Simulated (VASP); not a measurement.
# Cd (Fd-3m) in VASP: notebook

Cd is run at these levels: BLYP; tasks: single point.

All numbers are computed with VASP 6.6.1; they aren't measurements. Logs are shortened: lines on timing, memory, paths and dates and some standing lists are left out, and cuts for length are marked.

## (1) The cell of the first run

It takes space group Fd-3m (No. 227, cubic). The conventional cell has a = 6.882 Å, b = 6.882 Å, c = 6.882 Å, α = 90.00°, β = 90.00°, γ = 90.00°. Cd (site symmetry -43m) has 4 Cd at 2.98 Å within 3.9 Å.

This isn't the form of Cd at room conditions, which is hcp.

## (2) Single point, BLYP (40.75 Å³/atom)

Contents of INCAR:

```
SYSTEM = Cd
  PREC = Accurate
  ENCUT = 520
  EDIFF = 1E-6
  ISMEAR = -1
  SIGMA = 0.1
  LREAL = .FALSE.
  LASPH = .TRUE.
  NELM = 80
  ALGO = Normal
  ISIF = 2
  LWAVE = .FALSE.
  LCHARG = .FALSE.
  GGA = B5
  ALDAX = 1.0
  AGGAX = 1.0
  AGGAC = 1.0
  ALDAC = 0.0
  NBANDS = 19
```

Contents of KPOINTS:

```
regular mesh
0
G
  9 9 9
  0 0 0
```

Contents of POSCAR:

```
Cd
1.0
    0.0000000000      3.4411376858      3.4411376858
    3.4411376858      0.0000000000      3.4411376858
    3.4411376858      3.4411376858      0.0000000000
Cd
2
Direct
    0.1250000000      0.1250000000      0.1250000000
    0.8750000000      0.8750000000      0.8750000000
```

Potentials or basis: VASP PAW PBE potentials, release 64 (Cd).

Launch:

```
cat potpaw_PBE.64/Cd/POTCAR > POTCAR
mpirun -np 1 vasp_std > vasp.out
```

OUTCAR:

```text
SYSTEM = Cd
   PREC = Accurate
   ENCUT = 520
   EDIFF = 1E-6
   ISMEAR = -1
   LREAL = .FALSE.
   LASPH = .TRUE.
   NELM = 80
   ISIF = 2
   GGA = B5

 ion  position               nearest neighbor table
   1  0.125  0.125  0.125-   2 2.98   2 2.98   2 2.98   2 2.98
   2  0.875  0.875  0.875-   1 2.98   1 2.98   1 2.98   1 2.98

  LATTYP: Found a face centered cubic cell.
 ALAT       =     6.8822753716

  Lattice vectors:

 A1 = (   0.0000000000,   3.4411376858,   3.4411376858)
 A2 = (   3.4411376858,   0.0000000000,   3.4411376858)
 A3 = (   3.4411376858,   3.4411376858,   0.0000000000)

Analysis of symmetry for initial positions (statically):
=====================================================================
 Subroutine PRICEL returns:
 Original cell was already a primitive cell.

 Routine SETGRP: Setting up the symmetry group for a
 face centered cubic supercell.

 Subroutine GETGRP returns: Found 48 space group operations
 (whereof 12 operations were pure point group operations)
 out of a pool of 48 trial point group operations.

The static configuration has the point symmetry D_3d.
 The point group associated with its full space group is O_h .

Analysis of symmetry for dynamics (positions and initial velocities):
=====================================================================
 Subroutine PRICEL returns:
 Original cell was already a primitive cell.

 Routine SETGRP: Setting up the symmetry group for a
 face centered cubic supercell.

 Subroutine GETGRP returns: Found 48 space group operations
 (whereof 12 operations were pure point group operations)
 out of a pool of 48 trial point group operations.

The dynamic configuration has the point symmetry D_3d.
 The point group associated with its full space group is O_h .

 Subroutine INISYM returns: Found 48 space group operations
 (whereof 12 operations are pure point group operations),
 and found     1 'primitive' translations

----------------------------------------------------------------------------------------

                                     Primitive cell

  volume of cell :      81.4960

  direct lattice vectors                    reciprocal lattice vectors
     0.000000000  3.441137686  3.441137686    -0.145300783  0.145300783  0.145300783
     3.441137686  0.000000000  3.441137686     0.145300783 -0.145300783  0.145300783
     3.441137686  3.441137686  0.000000000     0.145300783  0.145300783 -0.145300783

  length of vectors
     4.866503585  4.866503585  4.866503585     0.251668338  0.251668338  0.251668338

  position of ions in fractional coordinates (direct lattice)
     0.125000000  0.125000000  0.125000000
     0.875000000  0.875000000  0.875000000

  ion indices of the primitive-cell ions
   primitive index   ion index
                 1           1
                 2           2

----------------------------------------------------------------------------------------

 KPOINTS: regular mesh

Automatic generation of k-mesh.
 Grid dimensions read from file:
 generate k-points for:    9    9    9

 Generating k-lattice:

  Cartesian coordinates                     Fractional coordinates (reciprocal lattice)
    -0.016144531  0.016144531  0.016144531     0.111111111  0.000000000  0.000000000
     0.016144531 -0.016144531  0.016144531     0.000000000  0.111111111  0.000000000
     0.016144531  0.016144531 -0.016144531     0.000000000  0.000000000  0.111111111

  Length of vectors
     0.027963149  0.027963149  0.027963149

  Shift w.r.t. Gamma in fractional coordinates (k-lattice)
     0.000000000  0.000000000  0.000000000

 Subroutine IBZKPT returns following result:
 ===========================================

 Found     35 irreducible k-points:

 Following reciprocal coordinates:
            Coordinates               Weight
  0.000000  0.000000  0.000000      1.000000
  0.111111  0.000000  0.000000      8.000000
  0.222222  0.000000  0.000000      8.000000
  0.333333  0.000000  0.000000      8.000000
  0.444444  0.000000  0.000000      8.000000
  0.111111  0.111111  0.000000      6.000000
[... 16 lines left out ...]
 -0.333333  0.333333  0.000000     12.000000
  0.444444  0.444444  0.000000      6.000000
 [... further k-points ...]
   k-points           NKPTS =     35   k-points in BZ     NKDIM =     35   number of bands    NBANDS=     19
   number of dos      NEDOS =    301   number of ions     NIONS =      2
   total plane-waves  NPLWV =  46656
   dimension x,y,z NGX =    36 NGY =   36 NGZ =   36
   dimension x,y,z NGXF=    72 NGYF=   72 NGZF=   72
   ions per type =               2
   NGX,Y,Z   is equivalent  to a cutoff of  12.30, 12.30, 12.30 a.u.
   NGXF,Y,Z  is equivalent  to a cutoff of  24.60, 24.60, 24.60 a.u.
 SYSTEM =  Cd
   PREC   = accura    normal or accurate (medium, high low for compatibility)
   ISTART =      0    job   : 0-new  1-cont  2-samecut
   ICHARG =      2    charge: 1-file 2-atom 10-const
   ISPIN  =      1    spin polarized calculation?
   LNONCOLLINEAR =      F non collinear calculations
   LSORBIT =      F    spin-orbit coupling
   LASPH  =      T    aspherical Exc in radial PAW
   ENCUT  =  520.0 eV  38.22 Ry    6.18 a.u.   9.05  9.05  9.05*2*pi/ulx,y,z
   NELM   =     80;   NELMIN=  2; NELMDL= -5     # of ELM steps
   EDIFF  = 0.1E-05   stopping-criterion for ELM
   LREAL  =      F    real-space projection
   EDIFFG = 0.1E-04   stopping-criterion for IOM
   NSW    =      0    number of steps for IOM
   IBRION =     -1    ionic relax: 0-MD 1-quasi-New 2-CG
   NFREE  =      0    steps in history (QN), initial steepest desc. (CG)
   ISIF   =      2    stress and relaxation
   ISYM   =      2    0-nonsym 1-usesym 2-fastsym
   POTIM  = 0.5000    time-step for ionic-motion
   TEBEG  =    0.0;   TEEND  =   0.0 temperature during run
   PSTRESS=    0.0 pullay stress
   NELECT =      24.0000    total number of electrons
   NUPDOWN=      -1.0000    fix difference up-down
   EMIN   =  10.00;   EMAX   =-10.00  energy-range for DOS
   EFERMI =   0.00;   METHOD = LEGACY
   ISMEAR =    -1;   SIGMA  =   0.10  broadening in eV -4-tet -1-fermi 0-gaus
   EFERMI_NEDOS =   21; number of points for ismear=-14 and -15
   IALGO  =     38    algorithm
   IMIX   =      4    mixing-type and parameters
     AMIX     =   0.40;   BMIX     =  1.00
     AMIX_MAG =   1.60;   BMIX_MAG =  1.00
  volume/ion in A,a.u.               =      40.75       274.98
  Fermi-wavevector in a.u.,A,eV,Ry     =   1.089181  2.058253 16.140784  1.186314
  Thomas-Fermi vector in A             =   2.225378
   LORBIT       =      0    0 simple, 1 ext, 2 COOP (PROOUT), +10 PAW based schemes
   GGA     = B5    functional components
   LHFCALC =     F    Hartree Fock is set to
   AEXX    =    0.0000 exact exchange contribution
   IVDW    =     0    specifies the selected vdW correction
   LEPSILON=     F    determine dielectric tensor
   LRPA    =     F    only Hartree local field effects (RPA)
 non-spin polarized calculation
  energy-cutoff  :      520.00
  volume of cell :       81.50
 maximum number of plane-waves:      2218
   NGX = 19   NGY = 19   NGZ = 19

 number of electron      24.0000012 magnetization

 Free energy of the ion-electron system (eV)
  ---------------------------------------------------
  ext. energy  EPLUGINS =         0.00000000
  ---------------------------------------------------
  free energy    TOTEN  =        -0.21250377 eV

  energy without entropy =       -0.16940650  energy(sigma->0) =       -0.19095513

 E-fermi :   0.2603     XC(G=0):  -7.2312

 val. band max:        0.2436266967   @ k =  -0.3333   0.4444   0.1111
 cond. band min:       0.2759010841   @ k =  -0.3333   0.4444   0.2222
 fundamental gap:      0.0322743874
 Fermi energy:         0.2603118475

 k-point     1 :       0.0000    0.0000    0.0000
  band No.  band energies     occupation
      1      -8.8155      2.00000
      2      -8.8155      2.00000
      3      -8.8155      2.00000
      4      -8.7708      2.00000
      5      -8.7708      2.00000
      6      -8.2382      2.00000
[... 11 lines left out ...]
     18       5.3123      0.00000
     19       7.1405      0.00000

 k-point     2 :       0.1111    0.0000    0.0000
  band No.  band energies     occupation
      1      -8.8399      2.00000
      2      -8.8399      2.00000
      3      -8.8130      2.00000
      4      -8.7377      2.00000
      5      -8.7377      2.00000
      6      -8.2503      2.00000
[... 11 lines left out ...]
     18       6.1191      0.00000
     19       7.8401      0.00000

 k-point     3 :       0.2222    0.0000    0.0000
  band No.  band energies     occupation
      1      -8.8623      2.00000
      2      -8.8623      2.00000
      3      -8.8070      2.00000
      4      -8.6961      2.00000
      5      -8.6961      2.00000
      6      -8.2761      2.00000
[... 11 lines left out ...]
     18       7.3889      0.00000
     19       8.1462      0.00000

 k-point     4 :       0.3333    0.0000    0.0000
  band No.  band energies     occupation
      1      -8.8693      2.00000
      2      -8.8693      2.00000
      3      -8.8004      2.00000
      4      -8.6740      2.00000
      5      -8.6740      2.00000
      6      -8.3069      2.00000
[... 11 lines left out ...]
     18       7.6409      0.00000
     19       8.8644      0.00000

 k-point     5 :       0.4444    0.0000    0.0000
  band No.  band energies     occupation
      1      -8.8679      2.00000
      2      -8.8679      2.00000
      3      -8.7962      2.00000
      4      -8.6701      2.00000
      5      -8.6701      2.00000
      6      -8.3270      2.00000
[... 11 lines left out ...]
     18       7.3784      0.00000
     19      10.4179      0.00000
[... 334 lines left out ...]
      2      -8.8756      2.00000
      3      -8.8065      2.00000
      4      -8.6250      2.00000
      5      -8.5567      2.00000
      6      -8.4430      2.00000
[... 11 lines left out ...]
     18       9.3497      0.00000
     19      11.5080      0.00000

 k-point    22 :      -0.4444    0.3333    0.0000
  band No.  band energies     occupation
      1      -8.9345      2.00000
      2      -8.8864      2.00000
      3      -8.7556      2.00000
      4      -8.5994      2.00000
      5      -8.5125      2.00000
      6      -8.4549      2.00000
[... 11 lines left out ...]
     18       8.9364      0.00000
     19      10.3300      0.00000

 k-point    23 :      -0.3333    0.3333    0.0000
  band No.  band energies     occupation
      1      -8.9424      2.00000
      2      -8.8959      2.00000
      3      -8.7341      2.00000
      4      -8.5391      2.00000
      5      -8.5095      2.00000
      6      -8.5034      2.00000
[... 11 lines left out ...]
     18       8.2340      0.00000
     19       8.8623      0.00000

 k-point    24 :       0.4444    0.4444    0.0000
  band No.  band energies     occupation
      1      -8.8790      2.00000
      2      -8.8790      2.00000
      3      -8.8054      2.00000
      4      -8.7091      2.00000
      5      -8.4989      2.00000
      6      -8.3872      2.00000
[... 11 lines left out ...]
     18      10.4600      0.00000
     19      11.3763      0.00000

 [... further k-points ...]

------------------------ aborting loop because EDIFF is reached ----------------------------------------

  FORCE on cell =-STRESS in cart. coord.  units (eV):
  Direction    XX          YY          ZZ          XY          YZ          ZX
  --------------------------------------------------------------------------------------
  -------------------------------------------------------------------------------------
  Total        0.3524557      0.3524557      0.3524557     -0.0000000     -0.0000000      0.0000000
  in kB        6.9291336      6.9291336      6.9291336     -0.0000000     -0.0000000      0.0000000
  external PRESSURE =       6.9291336 kB  Pullay stress =       0.0000000 kB

 VOLUME and BASIS-vectors are now :
 -----------------------------------------------------------------------------
  energy-cutoff  :      520.00
  volume of cell :       81.50
      direct lattice vectors                 reciprocal lattice vectors
     0.000000000  3.441137686  3.441137686    -0.145300783  0.145300783  0.145300783
     3.441137686  0.000000000  3.441137686     0.145300783 -0.145300783  0.145300783
     3.441137686  3.441137686  0.000000000     0.145300783  0.145300783 -0.145300783

 POSITION                                       TOTAL-FORCE (eV/Angst)
 -----------------------------------------------------------------------------------
      0.86028      0.86028      0.86028        -0.000000      0.000000      0.000000
      6.02199      6.02199      6.02199         0.000000     -0.000000     -0.000000
 -----------------------------------------------------------------------------------
    total drift:                               -0.000000     -0.000000     -0.000000

  FREE ENERGIE OF THE ION-ELECTRON SYSTEM (eV)
  ---------------------------------------------------
  free  energy   TOTEN  =        -0.2125037687 eV

  energy  without entropy=       -0.1694064986  energy(sigma->0) =       -0.19095513
```

It took 19 s on 1 thread of Intel Xeon 8481C, shared host; peak memory 0.22 GiB.

Results:

```yaml
Free_energy: -0.2125 eV
Pressure: 0.7 GPa
Band_gap_on_the_k_mesh: zero (bands 12 and 13 overlap by 4.06 eV)
```

Caveat: the PAW data sets were made with another functional, which shifts forces and pressure a little.

[end of part 1 of 2]

The gap in the log of VASP goes by the Fermi energy; the results here count the filled bands.